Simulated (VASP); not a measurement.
# SrTe (Pm-3m) in VASP: notebook

The runs below take SrTe through single point, with PBE.

All numbers are computed with VASP 6.6.1; they aren't measurements. Logs are shortened: lines on timing, memory, paths and dates and some standing lists are left out, and cuts for length are marked.

## Step 1: The cell of the first run

Symmetry: Pm-3m, No. 221, cubic system. The conventional cell has a = 4.079 Å, b = 4.079 Å, c = 4.079 Å, α = 90.00°, β = 90.00°, γ = 90.00°. Sr (site symmetry m-3m) has 8 Te at 3.53 Å and 6 Sr at 4.08 Å within 4.6 Å. Within 4.6 Å of Te (site symmetry m-3m) lie 8 Sr at 3.53 Å and 6 Te at 4.08 Å.

## Step 2: Single point, PBE

Input file INCAR:

```
SYSTEM = SrTe
PREC = Accurate
ENCUT = 500
EDIFF = 1E-6
ISMEAR = 0
SIGMA = 0.01
LREAL = .False.
LASPH = .True.
NELM = 120
ALGO = Normal
ISIF = 2
LWAVE = .False.
LCHARG = .False.
GGA = PE
NBANDS = 15
GGA_COMPAT = .False.
```

Input file KPOINTS:

```
regular mesh
0
Gamma
  4 4 4
  0 0 0
```

Input file POSCAR:

```
SrTe
1.0
    4.0789691265      0.0000000000      0.0000000000
    0.0000000000      4.0789691265      0.0000000000
    0.0000000000      0.0000000000      4.0789691265
Sr Te
1 1
Direct
    0.0000000000      0.0000000000      0.0000000000
    0.5000000000      0.5000000000      0.5000000000
```

Potentials or basis: VASP PAW PBE potentials, release 64 (Sr_sv, Te).

Launch:

```sh
> cat potpaw_PBE.64/Sr_sv/POTCAR potpaw_PBE.64/Te/POTCAR > POTCAR
> mpirun -np 1 vasp_std > vasp.out
```

OUTCAR:

```text
SYSTEM = SrTe
   PREC = Accurate
   ENCUT = 500
   EDIFF = 1E-6
   ISMEAR = 0
   LREAL = .False.
   LASPH = .True.
   NELM = 120
   ISIF = 2
   GGA = PE

 ion  position               nearest neighbor table
   1  0.000  0.000  0.000-   2 3.53   2 3.53   2 3.53   2 3.53   2 3.53   2 3.53   2 3.53   2 3.53

   2  0.500  0.500  0.500-   1 3.53   1 3.53   1 3.53   1 3.53   1 3.53   1 3.53   1 3.53   1 3.53

  LATTYP: Found a simple cubic cell.
 ALAT       =     4.0789691265

  Lattice vectors:

 A1 = (   4.0789691265,   0.0000000000,   0.0000000000)
 A2 = (   0.0000000000,   4.0789691265,   0.0000000000)
 A3 = (   0.0000000000,   0.0000000000,   4.0789691265)

Analysis of symmetry for initial positions (statically):
=====================================================================
 Subroutine PRICEL returns:
 Original cell was already a primitive cell.

 Routine SETGRP: Setting up the symmetry group for a
 simple cubic supercell.

 Subroutine GETGRP returns: Found 48 space group operations
 (whereof 48 operations were pure point group operations)
 out of a pool of 48 trial point group operations.

The static configuration has the point symmetry O_h .

Analysis of symmetry for dynamics (positions and initial velocities):
=====================================================================
 Subroutine PRICEL returns:
 Original cell was already a primitive cell.

 Routine SETGRP: Setting up the symmetry group for a
 simple cubic supercell.

 Subroutine GETGRP returns: Found 48 space group operations
 (whereof 48 operations were pure point group operations)
 out of a pool of 48 trial point group operations.

The dynamic configuration has the point symmetry O_h .

 Subroutine INISYM returns: Found 48 space group operations
 (whereof 48 operations are pure point group operations),
 and found     1 'primitive' translations

----------------------------------------------------------------------------------------

                                     Primitive cell

  volume of cell :      67.8658

  direct lattice vectors                    reciprocal lattice vectors
     4.078969126  0.000000000  0.000000000     0.245159983  0.000000000  0.000000000
     0.000000000  4.078969126  0.000000000     0.000000000  0.245159983  0.000000000
     0.000000000  0.000000000  4.078969126     0.000000000  0.000000000  0.245159983

  length of vectors
     4.078969126  4.078969126  4.078969126     0.245159983  0.245159983  0.245159983

  position of ions in fractional coordinates (direct lattice)
     0.000000000  0.000000000  0.000000000
     0.500000000  0.500000000  0.500000000

  ion indices of the primitive-cell ions
   primitive index   ion index
                 1           1
                 2           2

----------------------------------------------------------------------------------------

 KPOINTS: regular mesh

Automatic generation of k-mesh.
 Grid dimensions read from file:
 generate k-points for:    4    4    4

 Generating k-lattice:

  Cartesian coordinates                     Fractional coordinates (reciprocal lattice)
     0.061289996  0.000000000  0.000000000     0.250000000  0.000000000  0.000000000
     0.000000000  0.061289996  0.000000000     0.000000000  0.250000000  0.000000000
     0.000000000  0.000000000  0.061289996     0.000000000  0.000000000  0.250000000

  Length of vectors
     0.061289996  0.061289996  0.061289996

  Shift w.r.t. Gamma in fractional coordinates (k-lattice)
     0.000000000  0.000000000  0.000000000

 Subroutine IBZKPT returns following result:
 ===========================================

 Found     10 irreducible k-points:

 Following reciprocal coordinates:
            Coordinates               Weight
  0.000000  0.000000  0.000000      1.000000
  0.250000  0.000000  0.000000      6.000000
  0.500000  0.000000  0.000000      3.000000
  0.250000  0.250000  0.000000     12.000000
  0.500000  0.250000  0.000000     12.000000
  0.500000  0.500000  0.000000      3.000000
  0.250000  0.250000  0.250000      8.000000
  0.500000  0.250000  0.250000     12.000000
  0.500000  0.500000  0.250000      6.000000
  0.500000  0.500000  0.500000      1.000000
   k-points           NKPTS =     10   k-points in BZ     NKDIM =     10   number of bands    NBANDS=     15
   number of dos      NEDOS =    301   number of ions     NIONS =      2
   total plane-waves  NPLWV =  27000
   dimension x,y,z NGX =    30 NGY =   30 NGZ =   30
   dimension x,y,z NGXF=    60 NGYF=   60 NGZF=   60
   ions per type =               1   1
   NGX,Y,Z   is equivalent  to a cutoff of  12.23, 12.23, 12.23 a.u.
   NGXF,Y,Z  is equivalent  to a cutoff of  24.45, 24.45, 24.45 a.u.
 SYSTEM =  SrTe
   PREC   = accura    normal or accurate (medium, high low for compatibility)
   ISTART =      0    job   : 0-new  1-cont  2-samecut
   ICHARG =      2    charge: 1-file 2-atom 10-const
   ISPIN  =      1    spin polarized calculation?
   LNONCOLLINEAR =      F non collinear calculations
   LSORBIT =      F    spin-orbit coupling
   LASPH  =      T    aspherical Exc in radial PAW
   ENCUT  =  500.0 eV  36.75 Ry    6.06 a.u.   7.44  7.44  7.44*2*pi/ulx,y,z
   NELM   =    120;   NELMIN=  2; NELMDL= -5     # of ELM steps
   EDIFF  = 0.1E-05   stopping-criterion for ELM
   LREAL  =      F    real-space projection
   EDIFFG = 0.1E-04   stopping-criterion for IOM
   NSW    =      0    number of steps for IOM
   IBRION =     -1    ionic relax: 0-MD 1-quasi-New 2-CG
   NFREE  =      0    steps in history (QN), initial steepest desc. (CG)
   ISIF   =      2    stress and relaxation
   ISYM   =      2    0-nonsym 1-usesym 2-fastsym
   POTIM  = 0.5000    time-step for ionic-motion
   TEBEG  =    0.0;   TEEND  =   0.0 temperature during run
   PSTRESS=    0.0 pullay stress
   NELECT =      16.0000    total number of electrons
   NUPDOWN=      -1.0000    fix difference up-down
   EMIN   =  10.00;   EMAX   =-10.00  energy-range for DOS
   EFERMI =   0.00;   METHOD = LEGACY
   ISMEAR =     0;   SIGMA  =   0.01  broadening in eV -4-tet -1-fermi 0-gaus
   EFERMI_NEDOS =   21; number of points for ismear=-14 and -15
   IALGO  =     38    algorithm
   IMIX   =      4    mixing-type and parameters
     AMIX     =   0.40;   BMIX     =  1.00
     AMIX_MAG =   1.60;   BMIX_MAG =  1.00
  volume/ion in A,a.u.               =      33.93       228.99
  Fermi-wavevector in a.u.,A,eV,Ry     =   1.011341  1.911158 13.916191  1.022811
  Thomas-Fermi vector in A             =   2.144385
   LORBIT       =      0    0 simple, 1 ext, 2 COOP (PROOUT), +10 PAW based schemes
   GGA     = PE    functional components
   LHFCALC =     F    Hartree Fock is set to
   AEXX    =    0.0000 exact exchange contribution
   IVDW    =     0    specifies the selected vdW correction
   LEPSILON=     F    determine dielectric tensor
   LRPA    =     F    only Hartree local field effects (RPA)
 non-spin polarized calculation
 Gauss-broadening in eV      SIGMA  =   0.01
  energy-cutoff  :      500.00
  volume of cell :       67.87
 maximum number of plane-waves:      1750
 NGX is ok and might be reduce to    30
   NGX = 15   NGY = 15   NGZ = 15

 number of electron      16.0000000 magnetization

 Free energy of the ion-electron system (eV)
  ---------------------------------------------------
  ext. energy  EPLUGINS =         0.00000000
  ---------------------------------------------------
  free energy    TOTEN  =        -7.72062338 eV

  energy without entropy =       -7.72062338  energy(sigma->0) =       -7.72062338

 E-fermi :   4.7339     XC(G=0):  -8.9623

 val. band max:        4.6074962019   @ k =   0.5000   0.5000   0.0000
 cond. band min:       5.0388813080   @ k =   0.5000   0.5000   0.0000
 fundamental gap:      0.4313851061
 Fermi energy:         4.7339009534

 k-point     1 :       0.0000    0.0000    0.0000
  band No.  band energies     occupation
      1     -31.4635      2.00000
      2     -13.3909      2.00000
      3     -13.3909      2.00000
      4     -13.3909      2.00000
      5      -6.4657      2.00000
      6       3.8779      2.00000
      7       3.8779      2.00000
      8       3.8779      2.00000
      9       5.4766      0.00000
     10       5.4766      0.00000
     11       6.3169      0.00000
     12       9.2006      0.00000
     13       9.2006      0.00000
     14       9.2006      0.00000
     15      13.0308      0.00000

 k-point     2 :       0.2500    0.0000    0.0000
  band No.  band energies     occupation
      1     -31.4590      2.00000
      2     -13.4934      2.00000
      3     -13.3811      2.00000
      4     -13.3811      2.00000
      5      -6.1488      2.00000
      6       1.6054      2.00000
      7       3.7603      2.00000
      8       3.7603      2.00000
      9       5.8487      0.00000
     10       6.8009      0.00000
     11       8.5187      0.00000
     12       9.3608      0.00000
     13       9.4584      0.00000
     14       9.4584      0.00000
     15      10.9632      0.00000

 k-point     3 :       0.5000    0.0000    0.0000
  band No.  band energies     occupation
      1     -31.4544      2.00000
      2     -13.5921      2.00000
      3     -13.3712      2.00000
      4     -13.3712      2.00000
      5      -5.7774      2.00000
      6       0.2999      2.00000
      7       3.6366      2.00000
      8       3.6366      2.00000
      9       6.3965      0.00000
     10       8.7572      0.00000
     11       9.5185      0.00000
     12       9.5417      0.00000
     13       9.7188      0.00000
     14      10.2695      0.00000
     15      10.2695      0.00000
[... 91 lines left out ...]
 k-point     9 :       0.5000    0.5000    0.2500
  band No.  band energies     occupation
      1     -31.4414      2.00000
      2     -13.5290      2.00000
      3     -13.5290      2.00000
      4     -13.4358      2.00000
      5      -5.3580      2.00000
      6       1.4600      2.00000
      7       1.4600      2.00000
      8       2.5476      2.00000
      9       6.0967      0.00000
     10       7.7213      0.00000
     11       7.7213      0.00000
     12       9.7912      0.00000
     13      10.7333      0.00000
     14      10.8480      0.00000
     15      11.7337      0.00000

 k-point    10 :       0.5000    0.5000    0.5000
  band No.  band energies     occupation
      1     -31.4371      2.00000
      2     -13.5140      2.00000
      3     -13.5140      2.00000
      4     -13.5140      2.00000
      5      -5.0886      2.00000
      6       1.3072      2.00000
      7       1.3072      2.00000
      8       1.3072      2.00000
      9       7.9339      0.00000
     10       7.9339      0.00000
     11       7.9339      0.00000
     12      10.7977      0.00000
     13      10.7977      0.00000
     14      11.0197      0.00000
     15      11.0197      0.00000

------------------------ aborting loop because EDIFF is reached ----------------------------------------

  FORCE on cell =-STRESS in cart. coord.  units (eV):
  Direction    XX          YY          ZZ          XY          YZ          ZX
  --------------------------------------------------------------------------------------
  -------------------------------------------------------------------------------------
  Total        0.2315765      0.2315765      0.2315765     -0.0000000      0.0000000     -0.0000000
  in kB        5.4670589      5.4670589      5.4670589     -0.0000000      0.0000000     -0.0000000
  external PRESSURE =       5.4670589 kB  Pullay stress =       0.0000000 kB

 VOLUME and BASIS-vectors are now :
 -----------------------------------------------------------------------------
  energy-cutoff  :      500.00
  volume of cell :       67.87
      direct lattice vectors                 reciprocal lattice vectors
     4.078969126  0.000000000  0.000000000     0.245159983  0.000000000  0.000000000
     0.000000000  4.078969126  0.000000000     0.000000000  0.245159983  0.000000000
     0.000000000  0.000000000  4.078969126     0.000000000  0.000000000  0.245159983

 POSITION                                       TOTAL-FORCE (eV/Angst)
 -----------------------------------------------------------------------------------
      0.00000      0.00000      0.00000         0.000000      0.000000      0.000000
      2.03948      2.03948      2.03948         0.000000      0.000000      0.000000
 -----------------------------------------------------------------------------------
    total drift:                                0.000000     -0.000000     -0.000000

  FREE ENERGIE OF THE ION-ELECTRON SYSTEM (eV)
  ---------------------------------------------------
  free  energy   TOTEN  =        -7.7206233801 eV

  energy  without entropy=       -7.7206233801  energy(sigma->0) =       -7.72062338
```

Wall time 19 s (1 thread of Intel Xeon 8259CL, shared host); peak memory 0.17 GiB.

What came out:

```
Free energy            : -7.7206 eV
Pressure               : 0.5 GPa
Band gap on the k mesh : 0.43 eV
```

Levels at points of the mesh, in eV from the valence-band top:
| k point | band 6 | band 7 | band 8 | band 9 | band 10 | band 11 |
| --- | --- | --- | --- | --- | --- | --- |
| (0.00, 0.00, 0.00) | -0.73 | -0.73 | -0.73 | 0.87 | 0.87 | 1.71 |
| (0.50, 0.00, 0.00) | -4.31 | -0.97 | -0.97 | 1.79 | 4.15 | 4.91 |
| (0.50, 0.50, 0.00) | -2.99 | -2.99 | 0.00 | 0.43 | 2.83 | 3.02 |
| (0.50, 0.50, 0.50) | -3.30 | -3.30 | -3.30 | 3.33 | 3.33 | 3.33 |

Caveat: the structure was generated, so it needn't be the stable form of SrTe; semilocal functionals underestimate gaps, and a narrow one can read as zero; spin-orbit coupling is left out, which moves the levels of the heavy elements.

(Continued in part 2 of 2.)
